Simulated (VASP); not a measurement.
# Ge (Fd-3m) in VASP: a series of runs

Runs on Ge. Level: PBEsol. Tasks: single point, relaxation of cell and atoms.

All numbers are computed with VASP 6.6.1; they aren't measurements. Logs are shortened: lines on timing, memory, paths and dates and some standing lists are left out, and cuts for length are marked.

### 1 The cell of the first run

The structure is cubic, space group Fd-3m (No. 227). Conventional cell: a = 5.676 Å, b = 5.676 Å, c = 5.676 Å, α = 90.00°, β = 90.00°, γ = 90.00°. Ge (site symmetry -43m) has 4 Ge at 2.46 Å within 3.2 Å.

### 2 Single point, PBEsol

Input file INCAR:

```
PREC = Accurate
ENCUT = 520
EDIFF = 1E-7
ISMEAR = 0
SIGMA = 0.1
LREAL = F
LASPH = T
NELM = 80
ALGO = Normal
ISIF = 2
LWAVE = F
LCHARG = F
GGA = PS
NBANDS = 21
```

Input file KPOINTS:

```
Automatic mesh
0
Gamma
  12 12 12
```

Input file POSCAR:

```
Ge
1.0
    0.0000000000      2.8378655627      2.8378655627
    2.8378655627      0.0000000000      2.8378655627
    2.8378655627      2.8378655627      0.0000000000
Ge
2
Direct
    0.0000000000      0.0000000000      0.0000000000
    0.2500000000      0.2500000000      0.2500000000
```

Potentials or basis: VASP PAW PBE potentials, release 64 (Ge_d).

Started as:

```console
$ cat potpaw_PBE.64/Ge_d/POTCAR > POTCAR
$ mpirun -np 1 vasp_std > vasp.out
```

OUTCAR:

```text
PREC = Accurate
   ENCUT = 520
   EDIFF = 1E-7
   ISMEAR = 0
   LREAL = F
   LASPH = T
   NELM = 80
   ISIF = 2
   GGA = PS

 ion  position               nearest neighbor table
   1  0.000  0.000  0.000-   2 2.46   2 2.46   2 2.46   2 2.46
   2  0.250  0.250  0.250-   1 2.46   1 2.46   1 2.46   1 2.46

  LATTYP: Found a face centered cubic cell.
 ALAT       =     5.6757311254

  Lattice vectors:

 A1 = (   0.0000000000,   2.8378655627,   2.8378655627)
 A2 = (   2.8378655627,   0.0000000000,   2.8378655627)
 A3 = (   2.8378655627,   2.8378655627,   0.0000000000)

Analysis of symmetry for initial positions (statically):
=====================================================================
 Subroutine PRICEL returns:
 Original cell was already a primitive cell.

 Routine SETGRP: Setting up the symmetry group for a
 face centered cubic supercell.

 Subroutine GETGRP returns: Found 48 space group operations
 (whereof 24 operations were pure point group operations)
 out of a pool of 48 trial point group operations.

The static configuration has the point symmetry T_d .
 The point group associated with its full space group is O_h .

Analysis of symmetry for dynamics (positions and initial velocities):
=====================================================================
 Subroutine PRICEL returns:
 Original cell was already a primitive cell.

 Routine SETGRP: Setting up the symmetry group for a
 face centered cubic supercell.

 Subroutine GETGRP returns: Found 48 space group operations
 (whereof 24 operations were pure point group operations)
 out of a pool of 48 trial point group operations.

The dynamic configuration has the point symmetry T_d .
 The point group associated with its full space group is O_h .

 Subroutine INISYM returns: Found 48 space group operations
 (whereof 24 operations are pure point group operations),
 and found     1 'primitive' translations

----------------------------------------------------------------------------------------

                                     Primitive cell

  volume of cell :      45.7094

  direct lattice vectors                    reciprocal lattice vectors
     0.000000000  2.837865563  2.837865563    -0.176188755  0.176188755  0.176188755
     2.837865563  0.000000000  2.837865563     0.176188755 -0.176188755  0.176188755
     2.837865563  2.837865563  0.000000000     0.176188755  0.176188755 -0.176188755

  length of vectors
     4.013347967  4.013347967  4.013347967     0.305167875  0.305167875  0.305167875

  position of ions in fractional coordinates (direct lattice)
     0.000000000  0.000000000  0.000000000
     0.250000000  0.250000000  0.250000000

  ion indices of the primitive-cell ions
   primitive index   ion index
                 1           1
                 2           2

----------------------------------------------------------------------------------------

 KPOINTS: Automatic mesh

Automatic generation of k-mesh.
 Grid dimensions read from file:
 generate k-points for:   12   12   12

 Generating k-lattice:

  Cartesian coordinates                     Fractional coordinates (reciprocal lattice)
    -0.014682396  0.014682396  0.014682396     0.083333333  0.000000000  0.000000000
     0.014682396 -0.014682396  0.014682396     0.000000000  0.083333333  0.000000000
     0.014682396  0.014682396 -0.014682396     0.000000000  0.000000000  0.083333333

  Length of vectors
     0.025430656  0.025430656  0.025430656

  Shift w.r.t. Gamma in fractional coordinates (k-lattice)
     0.000000000  0.000000000  0.000000000

 Subroutine IBZKPT returns following result:
 ===========================================

 Found     72 irreducible k-points:

 Following reciprocal coordinates:
            Coordinates               Weight
  0.000000  0.000000  0.000000      1.000000
  0.083333  0.000000  0.000000      8.000000
  0.166667  0.000000  0.000000      8.000000
  0.250000  0.000000  0.000000      8.000000
  0.333333  0.000000  0.000000      8.000000
  0.416667  0.000000  0.000000      8.000000
[... 16 lines left out ...]
  0.500000  0.166667  0.000000     24.000000
 -0.416667  0.166667  0.000000     24.000000
 [... further k-points ...]
   k-points           NKPTS =     72   k-points in BZ     NKDIM =     72   number of bands    NBANDS=     21
   number of dos      NEDOS =    301   number of ions     NIONS =      2
   total plane-waves  NPLWV =  27000
   dimension x,y,z NGX =    30 NGY =   30 NGZ =   30
   dimension x,y,z NGXF=    60 NGYF=   60 NGZF=   60
   ions per type =               2
   NGX,Y,Z   is equivalent  to a cutoff of  12.43, 12.43, 12.43 a.u.
   NGXF,Y,Z  is equivalent  to a cutoff of  24.85, 24.85, 24.85 a.u.
 SYSTEM =  unknown system
   PREC   = accura    normal or accurate (medium, high low for compatibility)
   ISTART =      0    job   : 0-new  1-cont  2-samecut
   ICHARG =      2    charge: 1-file 2-atom 10-const
   ISPIN  =      1    spin polarized calculation?
   LNONCOLLINEAR =      F non collinear calculations
   LSORBIT =      F    spin-orbit coupling
   LASPH  =      T    aspherical Exc in radial PAW
   ENCUT  =  520.0 eV  38.22 Ry    6.18 a.u.   7.46  7.46  7.46*2*pi/ulx,y,z
   NELM   =     80;   NELMIN=  2; NELMDL= -5     # of ELM steps
   EDIFF  = 0.1E-06   stopping-criterion for ELM
   LREAL  =      F    real-space projection
   EDIFFG = 0.1E-05   stopping-criterion for IOM
   NSW    =      0    number of steps for IOM
   IBRION =     -1    ionic relax: 0-MD 1-quasi-New 2-CG
   NFREE  =      0    steps in history (QN), initial steepest desc. (CG)
   ISIF   =      2    stress and relaxation
   ISYM   =      2    0-nonsym 1-usesym 2-fastsym
   POTIM  = 0.5000    time-step for ionic-motion
   TEBEG  =    0.0;   TEEND  =   0.0 temperature during run
   PSTRESS=    0.0 pullay stress
   NELECT =      28.0000    total number of electrons
   NUPDOWN=      -1.0000    fix difference up-down
   EMIN   =  10.00;   EMAX   =-10.00  energy-range for DOS
   EFERMI =   0.00;   METHOD = LEGACY
   ISMEAR =     0;   SIGMA  =   0.10  broadening in eV -4-tet -1-fermi 0-gaus
   EFERMI_NEDOS =   21; number of points for ismear=-14 and -15
   IALGO  =     38    algorithm
   IMIX   =      4    mixing-type and parameters
     AMIX     =   0.40;   BMIX     =  1.00
     AMIX_MAG =   1.60;   BMIX_MAG =  1.00
  volume/ion in A,a.u.               =      22.85       154.23
  Fermi-wavevector in a.u.,A,eV,Ry     =   1.390355  2.627390 26.301244  1.933087
  Thomas-Fermi vector in A             =   2.514298
   LORBIT       =      0    0 simple, 1 ext, 2 COOP (PROOUT), +10 PAW based schemes
   GGA     = PS    functional components
   LHFCALC =     F    Hartree Fock is set to
   AEXX    =    0.0000 exact exchange contribution
   IVDW    =     0    specifies the selected vdW correction
   LEPSILON=     F    determine dielectric tensor
   LRPA    =     F    only Hartree local field effects (RPA)
 non-spin polarized calculation
 Gauss-broadening in eV      SIGMA  =   0.10
  energy-cutoff  :      520.00
  volume of cell :       45.71
 maximum number of plane-waves:      1248
 NGX is ok and might be reduce to    30
   NGX = 15   NGY = 15   NGZ = 15

 number of electron      28.0000014 magnetization

 Free energy of the ion-electron system (eV)
  ---------------------------------------------------
  ext. energy  EPLUGINS =         0.00000000
  ---------------------------------------------------
  free energy    TOTEN  =        -9.87378333 eV

  energy without entropy =       -9.87353189  energy(sigma->0) =       -9.87365761

 E-fermi :   4.7781     XC(G=0): -10.0838

 val. band max:        4.7692747762   @ k =   0.0000   0.0000   0.0000
 cond. band min:       4.8632680319   @ k =   0.5000   0.0000   0.0000
 fundamental gap:      0.0939932557
 Fermi energy:         4.7780940021

 k-point     1 :       0.0000    0.0000    0.0000
  band No.  band energies     occupation
      1     -19.9806      2.00000
      2     -19.9806      2.00000
      3     -19.9806      2.00000
      4     -19.9447      2.00000
      5     -19.9447      2.00000
      6     -19.7377      2.00000
[... 13 lines left out ...]
     20      14.2241      0.00000
     21      14.2241      0.00000

 k-point     2 :       0.0833    0.0000    0.0000
  band No.  band energies     occupation
      1     -19.9848      2.00000
      2     -19.9848      2.00000
      3     -19.9795      2.00000
      4     -19.9391      2.00000
      5     -19.9391      2.00000
      6     -19.7445      2.00000
[... 13 lines left out ...]
     20      13.6291      0.00000
     21      13.6291      0.00000

 k-point     3 :       0.1667    0.0000    0.0000
  band No.  band energies     occupation
      1     -19.9922      2.00000
      2     -19.9922      2.00000
      3     -19.9763      2.00000
      4     -19.9277      2.00000
      5     -19.9277      2.00000
      6     -19.7546      2.00000
[... 13 lines left out ...]
     20      13.0607      0.00000
     21      13.0607      0.00000

 k-point     4 :       0.2500    0.0000    0.0000
  band No.  band energies     occupation
      1     -19.9984      2.00000
      2     -19.9984      2.00000
      3     -19.9720      2.00000
      4     -19.9167      2.00000
      5     -19.9167      2.00000
      6     -19.7631      2.00000
[... 13 lines left out ...]
     20      13.0370      0.00000
     21      13.0370      0.00000

 k-point     5 :       0.3333    0.0000    0.0000
  band No.  band energies     occupation
      1     -20.0022      2.00000
      2     -20.0022      2.00000
      3     -19.9676      2.00000
      4     -19.9089      2.00000
      5     -19.9089      2.00000
      6     -19.7687      2.00000
[... 13 lines left out ...]
     20      13.6740      0.00000
     21      13.6740      0.00000

 k-point     6 :       0.4167    0.0000    0.0000
  band No.  band energies     occupation
      1     -20.0041      2.00000
      2     -20.0041      2.00000
      3     -19.9644      2.00000
      4     -19.9048      2.00000
      5     -19.9048      2.00000
      6     -19.7712      2.00000
[... 13 lines left out ...]
     20      14.8269      0.00000
     21      14.8269      0.00000

 k-point     7 :       0.5000    0.0000    0.0000
  band No.  band energies     occupation
      1     -20.0046      2.00000
      2     -20.0046      2.00000
      3     -19.9631      2.00000
      4     -19.9036      2.00000
      5     -19.9036      2.00000
      6     -19.7719      2.00000
[... 13 lines left out ...]
     20      15.6767      0.00000
     21      15.8843      0.00000
[... 291 lines left out ...]
      1     -20.0003      2.00000
      2     -19.9950      2.00000
      3     -19.9815      2.00000
      4     -19.9199      2.00000
      5     -19.8940      2.00000
      6     -19.8028      2.00000
[... 13 lines left out ...]
     20      13.8767      0.00000
     21      14.6856      0.00000

 k-point    21 :       0.3333    0.1667    0.0000
  band No.  band energies     occupation
      1     -20.0098      2.00000
      2     -20.0002      2.00000
      3     -19.9700      2.00000
      4     -19.9092      2.00000
      5     -19.8831      2.00000
      6     -19.8126      2.00000
[... 13 lines left out ...]
     20      14.3296      0.00000
     21      14.9929      0.00000

 k-point    22 :       0.4167    0.1667    0.0000
  band No.  band energies     occupation
      1     -20.0169      2.00000
      2     -20.0045      2.00000
      3     -19.9575      2.00000
      4     -19.8991      2.00000
      5     -19.8788      2.00000
      6     -19.8145      2.00000
[... 13 lines left out ...]
     20      14.8582      0.00000
     21      15.8557      0.00000

 k-point    23 :       0.5000    0.1667    0.0000
  band No.  band energies     occupation
      1     -20.0209      2.00000
      2     -20.0080      2.00000
      3     -19.9468      2.00000
      4     -19.8905      2.00000
      5     -19.8823      2.00000
      6     -19.8077      2.00000
[... 13 lines left out ...]
     20      15.6238      0.00000
     21      15.9128      0.00000

 k-point    24 :      -0.4167    0.1667    0.0000
  band No.  band energies     occupation
      1     -20.0211      2.00000
      2     -20.0104      2.00000
      3     -19.9412      2.00000
      4     -19.8914      2.00000
      5     -19.8842      2.00000
      6     -19.7944      2.00000
[... 13 lines left out ...]
     20      14.3695      0.00000
     21      14.9445      0.00000

 [... further k-points ...]

------------------------ aborting loop because EDIFF is reached ----------------------------------------

  FORCE on cell =-STRESS in cart. coord.  units (eV):
  Direction    XX          YY          ZZ          XY          YZ          ZX
  --------------------------------------------------------------------------------------
  -------------------------------------------------------------------------------------
  Total       -0.0259981     -0.0259981     -0.0259981      0.0000000     -0.0000000      0.0000000
  in kB       -0.9112693     -0.9112693     -0.9112693      0.0000000     -0.0000000      0.0000000
  external PRESSURE =      -0.9112693 kB  Pullay stress =       0.0000000 kB

 VOLUME and BASIS-vectors are now :
 -----------------------------------------------------------------------------
  energy-cutoff  :      520.00
  volume of cell :       45.71
      direct lattice vectors                 reciprocal lattice vectors
     0.000000000  2.837865563  2.837865563    -0.176188755  0.176188755  0.176188755
     2.837865563  0.000000000  2.837865563     0.176188755 -0.176188755  0.176188755
     2.837865563  2.837865563  0.000000000     0.176188755  0.176188755 -0.176188755

 POSITION                                       TOTAL-FORCE (eV/Angst)
 -----------------------------------------------------------------------------------
      0.00000      0.00000      0.00000        -0.000000     -0.000000     -0.000000
      1.41893      1.41893      1.41893         0.000000      0.000000      0.000000
 -----------------------------------------------------------------------------------
    total drift:                                0.000000     -0.000000      0.000000

  FREE ENERGIE OF THE ION-ELECTRON SYSTEM (eV)
  ---------------------------------------------------
  free  energy   TOTEN  =        -9.8737833322 eV

  energy  without entropy=       -9.8735318857  energy(sigma->0) =       -9.87365761
```

Wall time 60 s (1 thread of AMD EPYC 7R43 (Zen 3), shared host); peak memory 0.16 GiB.

Results:

```yaml
Free_energy: -9.8738 eV
Pressure: -0.1 GPa
Band_gap_on_the_k_mesh: zero (filled and empty bands touch)
```

Caveat: the PAW data sets were made with another functional, which shifts forces and pressure a little.

(Continued in part 2 of 2.)
